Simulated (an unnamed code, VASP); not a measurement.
# BP: VASP beside the unnamed code

The input INCAR:

```
  ALGO = Normal
  EDIFF = 1E-7
  EDIFFG = -0.002
  ENCUT = 500
  GGA = CA
  GGA_COMPAT = F
  IBRION = 2
  ISIF = 3
  ISMEAR = 0
  LASPH = T
  LCHARG = F
  LREAL = F
  LWAVE = F
  NELM = 120
  NELMIN = 4
  NSW = 100
  PREC = Accurate
  SIGMA = 0.02
```

File KPOINTS:

```
k-points
0
Gamma
  8 8 8
```

File POSCAR:

```
BP
1.0
    0.0000000000      2.2690000000      2.2690000000
    2.2690000000      0.0000000000      2.2690000000
    2.2690000000      2.2690000000      0.0000000000
B P
1 1
Direct
    0.0000000000      0.0000000000      0.0000000000
    0.2500000000      0.2500000000      0.2500000000
```

Input for the unnamed code:

```yaml
crystal:
  lattice:
    - [0.0, 2.269, 2.269]
    - [2.269, 0.0, 2.269]
    - [2.269, 2.269, 0.0]
  atoms:
    - { symbol: B, position: [0.0, 0.0, 0.0] }
    - { symbol: P, position: [0.25, 0.25, 0.25] }
basis:
  ecutwfc: 420
kpoints:
  mp_grid: { grid: [8, 8, 8] }
hamiltonian:
  xc: lda
  pseudopotentials: { kind: paw, paw: { folder: soft_1 } }
scf:
  occupations: { method: gaussian, width: 0.02 }
output:
  forces: true
  stress: true
  eigenvalues: true
  write_density: true
  write_potential: true
  elf: true
  volumetric_format: npy
relax:
  adjacent_minimum: "off"
  f_tol: 0.002
  max_steps: 80
  cell: { stress_tol: 0.02 }
```

Alike in both runs: task relaxation of cell and atoms; functional LDA; k mesh 8 × 8 × 8; occupations gaussian, width 0.02 eV; no spin polarisation.

|  | VASP | unnamed code |
| --- | --- | --- |
| version | VASP 6.6.1 | unnamed code |
| potentials or method | VASP PAW LDA potentials, release 64 (B, P), cutoff 500 eV | scalar-relativistic, plane waves, PAW |
| valence electrons in the cell | 8 | 8 |

```csv
,VASP,unnamed code,unnamed code less VASP
"gap on the k mesh at the Fermi level, each at its own relaxed structure (eV)",1.18,1.18,-0.001
relaxed volume (Å³/atom),11.31,11.32,+0.007
relaxed cell length with the largest relative difference (Å),3.175,3.175,+0.0007
```

LDA's correlation is that of Perdew and Zunger in VASP and of Perdew and Wang (1992) in the unnamed code.

Cost of the runs:

|  | VASP | unnamed code |
| --- | --- | --- |
| wall time | not given | 1.3 s |
| run on | 1 core | 4 threads |
| processor | Intel Xeon 8259CL | Intel Xeon 6975P-C (Granite Rapids) |
| launch command | `mpirun -np 1 vasp_std > vasp.out` | `dft run input.yaml --threads 4 --pin off --max-ram 10240MiB --backend cpu --events-out ev --progress --plain --runs-dir out` |

Each time is that of a single run on a shared host, so it is rough. The unnamed code's time covers its whole relaxation, of 7 steps. The unnamed code was a development build.
